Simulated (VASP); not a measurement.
# TaIr2PtAu3 (P6/mmm) in VASP: single point with PBE

Aim: the single point of TaIr2PtAu3 with PBE.

All numbers are computed with VASP 6.6.1; they aren't measurements. Logs are shortened: lines on timing, memory, paths and dates and some standing lists are left out, and cuts for length are marked.

## 1. The cell of the first run

It takes space group P6/mmm (No. 191, hexagonal). Conventional cell: a = 5.433 Å, b = 5.433 Å, c = 4.879 Å, α = 90.00°, β = 90.00°, γ = 120.00°. Ta (site symmetry 6/mmm) has 2 Pt at 2.44 Å and 6 Au at 2.72 Å within 3.2 Å. Within 3.8 Å of Ir (site symmetry -6m2) lie 6 Au at 2.90 Å and 3 Ir at 3.14 Å and 3 Pt at 3.14 Å. Pt (site symmetry 6/mmm) has 2 Ta at 2.44 Å and 6 Ir at 3.14 Å within 3.2 Å. Within 3.7 Å of Au (site symmetry mmm) lie 2 Ta at 2.72 Å and 4 Au at 2.72 Å and 4 Ir at 2.90 Å and 4 Pt at 3.65 Å.

The cell was generated, and may not be a known phase.

## 2. Single point, PBE

The input, INCAR:

```
SYSTEM = TaIr2PtAu3
PREC = Accurate ; ENCUT = 500
EDIFF = 1E-6 ; ISMEAR = 0
SIGMA = 0.2 ; LREAL = .False.
LASPH = .True. ; NELM = 120
ALGO = Normal ; ISIF = 2
LWAVE = .False. ; LCHARG = .False.
GGA = PE ; NBANDS = 45
GGA_COMPAT = .False.
```

The input, KPOINTS:

```
Automatic mesh
0
Gamma
  4 4 3
  0 0 0
```

The input, POSCAR:

```
TaIr2PtAu3
1.0
    5.4326109806      0.0000000000      0.0000000000
   -2.7163054903      4.7047791181      0.0000000000
    0.0000000000      0.0000000000      4.8785326723
Ta Ir Pt Au
1 2 1 3
Direct
    0.0000000000      0.0000000000      0.0000000000
    0.3333333333      0.6666666667      0.5000000000
    0.6666666667      0.3333333333      0.5000000000
    0.0000000000      0.0000000000      0.5000000000
    0.5000000000      0.0000000000      0.0000000000
    0.0000000000      0.5000000000      0.0000000000
    0.5000000000      0.5000000000      0.0000000000
```

Potentials or basis: VASP PAW PBE potentials, release 64 (Ta_pv, Ir, Pt, Au).

On the command line:

```bash
cat potpaw_PBE.64/Ta_pv/POTCAR potpaw_PBE.64/Ir/POTCAR potpaw_PBE.64/Pt/POTCAR potpaw_PBE.64/Au/POTCAR > POTCAR
mpirun -np 1 vasp_std > vasp.out
```

OUTCAR:

```text
SYSTEM = TaIr2PtAu3
   PREC = Accurate
   ENCUT = 500
   EDIFF = 1E-6
   ISMEAR = 0
   LREAL = .False.
   LASPH = .True.
   NELM = 120
   ISIF = 2
   GGA = PE

 ion  position               nearest neighbor table
   1  0.000  0.000  0.000-   4 2.44   4 2.44   5 2.72   5 2.72   6 2.72   6 2.72   7 2.72   7 2.72

   2  0.333  0.667  0.500-   6 2.90   6 2.90   5 2.90   5 2.90   7 2.90   7 2.90   4 3.14   3 3.14
                             3 3.14   4 3.14   4 3.14   3 3.14
   3  0.667  0.333  0.500-   6 2.90   6 2.90   5 2.90   5 2.90   7 2.90   7 2.90   2 3.14   4 3.14
                             2 3.14   4 3.14   4 3.14   2 3.14
   4  0.000  0.000  0.500-   1 2.44   1 2.44   3 3.14   2 3.14   3 3.14   2 3.14   3 3.14   2 3.14

   5  0.500  0.000  0.000-   1 2.72   1 2.72   7 2.72   7 2.72   6 2.72   6 2.72   3 2.90   2 2.90
                             3 2.90   2 2.90
   6  0.000  0.500  0.000-   7 2.72   7 2.72   1 2.72   1 2.72   5 2.72   5 2.72   3 2.90   2 2.90
                             3 2.90   2 2.90
   7  0.500  0.500  0.000-   6 2.72   6 2.72   1 2.72   5 2.72   5 2.72   1 2.72   3 2.90   2 2.90
                             3 2.90   2 2.90

  LATTYP: Found a hexagonal cell.
 ALAT       =     5.4326109806
 C/A-ratio  =     0.8980088377

  Lattice vectors:

 A1 = (   5.4326109806,   0.0000000000,   0.0000000000)
 A2 = (  -2.7163054903,   4.7047791181,   0.0000000000)
 A3 = (   0.0000000000,   0.0000000000,   4.8785326723)

Analysis of symmetry for initial positions (statically):
=====================================================================
 Subroutine PRICEL returns:
 Original cell was already a primitive cell.

 Routine SETGRP: Setting up the symmetry group for a
 hexagonal supercell.

 Subroutine GETGRP returns: Found 24 space group operations
 (whereof 24 operations were pure point group operations)
 out of a pool of 24 trial point group operations.

The static configuration has the point symmetry D_6h.

Analysis of symmetry for dynamics (positions and initial velocities):
=====================================================================
 Subroutine PRICEL returns:
 Original cell was already a primitive cell.

 Routine SETGRP: Setting up the symmetry group for a
 hexagonal supercell.

 Subroutine GETGRP returns: Found 24 space group operations
 (whereof 24 operations were pure point group operations)
 out of a pool of 24 trial point group operations.

The dynamic configuration has the point symmetry D_6h.
[... 95 lines left out ...]
   NSW    =      0    number of steps for IOM
   IBRION =     -1    ionic relax: 0-MD 1-quasi-New 2-CG
   NFREE  =      0    steps in history (QN), initial steepest desc. (CG)
   ISIF   =      2    stress and relaxation
   ISYM   =      2    0-nonsym 1-usesym 2-fastsym
   POTIM  = 0.5000    time-step for ionic-motion
   TEBEG  =    0.0;   TEEND  =   0.0 temperature during run
   PSTRESS=    0.0 pullay stress
   NELECT =      72.0000    total number of electrons
   NUPDOWN=      -1.0000    fix difference up-down
   EMIN   =  10.00;   EMAX   =-10.00  energy-range for DOS
   EFERMI =   0.00;   METHOD = LEGACY
   ISMEAR =     0;   SIGMA  =   0.20  broadening in eV -4-tet -1-fermi 0-gaus
   EFERMI_NEDOS =   21; number of points for ismear=-14 and -15
   IALGO  =     38    algorithm
   IMIX   =      4    mixing-type and parameters
     AMIX     =   0.40;   BMIX     =  1.00
     AMIX_MAG =   1.60;   BMIX_MAG =  1.00
  volume/ion in A,a.u.               =      17.81       120.21
  Fermi-wavevector in a.u.,A,eV,Ry     =   1.363243  2.576156 25.285499  1.858432
  Thomas-Fermi vector in A             =   2.489663
   LORBIT       =      0    0 simple, 1 ext, 2 COOP (PROOUT), +10 PAW based schemes
   GGA     = PE    functional components
   LHFCALC =     F    Hartree Fock is set to
   AEXX    =    0.0000 exact exchange contribution
   IVDW    =     0    specifies the selected vdW correction
   LEPSILON=     F    determine dielectric tensor
   LRPA    =     F    only Hartree local field effects (RPA)
 non-spin polarized calculation
 Gauss-broadening in eV      SIGMA  =   0.20
  energy-cutoff  :      500.00
  volume of cell :      124.69
 maximum number of plane-waves:      3185
 NGX is ok and might be reduce to    40

 number of electron      72.0000000 magnetization

 Free energy of the ion-electron system (eV)
  ---------------------------------------------------
  ext. energy  EPLUGINS =         0.00000000
  ---------------------------------------------------
  free energy    TOTEN  =       -40.14363721 eV

  energy without entropy =      -39.93382809  energy(sigma->0) =      -40.03873265

 E-fermi :   8.1554     XC(G=0): -12.5048

 val. band max:        8.1442788550   @ k =   0.2500   0.2500   0.3333
 cond. band min:       8.1812499749   @ k =   0.2500   0.2500   0.0000
 fundamental gap:      0.0369711199
 Fermi energy:         8.1553685094

 k-point     1 :       0.0000    0.0000    0.0000
  band No.  band energies     occupation
      1     -27.6779      2.00000
      2     -27.5067      2.00000
      3     -27.5067      2.00000
      4      -1.6485      2.00000
      5       0.1983      2.00000
      6       0.5496      2.00000
[... 373 lines left out ...]
     44      10.2309      0.00000
     45      13.0365      0.00000

------------------------ aborting loop because EDIFF is reached ----------------------------------------

  FORCE on cell =-STRESS in cart. coord.  units (eV):
  Direction    XX          YY          ZZ          XY          YZ          ZX
  --------------------------------------------------------------------------------------
  -------------------------------------------------------------------------------------
  Total       -0.5516874     -0.5516874      0.2885781      0.0000000     -0.0000000     -0.0000000
  in kB       -7.0887004     -7.0887004      3.7079758      0.0000000     -0.0000000     -0.0000000
  external PRESSURE =      -3.4898083 kB  Pullay stress =       0.0000000 kB

 VOLUME and BASIS-vectors are now :
 -----------------------------------------------------------------------------
  energy-cutoff  :      500.00
  volume of cell :      124.69
      direct lattice vectors                 reciprocal lattice vectors
     5.432610981  0.000000000  0.000000000     0.184073552  0.106274915  0.000000000
    -2.716305490  4.704779118  0.000000000     0.000000000  0.212549830  0.000000000
     0.000000000  0.000000000  4.878532672     0.000000000  0.000000000  0.204979666

 POSITION                                       TOTAL-FORCE (eV/Angst)
 -----------------------------------------------------------------------------------
      0.00000      0.00000      0.00000        -0.000000     -0.000000      0.000000
     -0.00000      3.13652      2.43927        -0.000000     -0.000000      0.000000
      2.71631      1.56826      2.43927         0.000000      0.000000      0.000000
      0.00000      0.00000      2.43927        -0.000000     -0.000000      0.000000
      2.71631      0.00000      0.00000        -0.000000     -0.000000      0.000000
     -1.35815      2.35239      0.00000        -0.000000     -0.000000      0.000000
      1.35815      2.35239      0.00000        -0.000000     -0.000000      0.000000
 -----------------------------------------------------------------------------------
    total drift:                               -0.000000      0.000000     -0.000000

  FREE ENERGIE OF THE ION-ELECTRON SYSTEM (eV)
  ---------------------------------------------------
  free  energy   TOTEN  =       -40.1436372114 eV

  energy  without entropy=      -39.9338280891  energy(sigma->0) =      -40.03873265
```

stdout:

```text
POSCAR found type information on POSCAR TaIrPtAu
 POSCAR found :  4 types and       7 ions
 scaLAPACK will be used
 LDA part: xc-table for (Slater+PW92), standard interpolation
 POSCAR, INCAR and KPOINTS ok, starting setup
 FFT: planning ... GRIDC
 FFT: planning ... GRID_SOFT
 FFT: planning ... GRID
 WAVECAR not read
 entering main loop
```

Run time: 54 s. Hardware: 1 thread of Intel Xeon 8481C, shared host; peak memory 0.25 GiB.

Results:

* Free energy: -40.1436 eV
* Pressure: -0.3 GPa
* Band gap on the k mesh: zero (bands 36 and 37 overlap by 0.68 eV)

Stress tensor (GPa, compression positive):
```
-0.71  0.00  0.00
 0.00 -0.71  0.00
 0.00  0.00  0.37
```

Levels at points of the mesh, in eV from the Fermi level:
```csv
k point,band 32,band 33,band 34,band 35,band 36,band 37,band 38,band 39
"(0.00, 0.00, 0.00)",-1.22,-0.79,-0.18,-0.18,0.66,1.15,1.15,1.42
"(0.50, 0.00, 0.00)",-1.43,-0.78,-0.24,-0.19,-0.03,0.05,0.15,0.92
```

Caveat: the k points lie up to 0.43 Å⁻¹ apart, too coarse for converged energies and pressures of a metal; spin-orbit coupling is left out, which moves the levels of the heavy elements.

The gap in the log of VASP goes by the Fermi energy; the results here count the filled bands.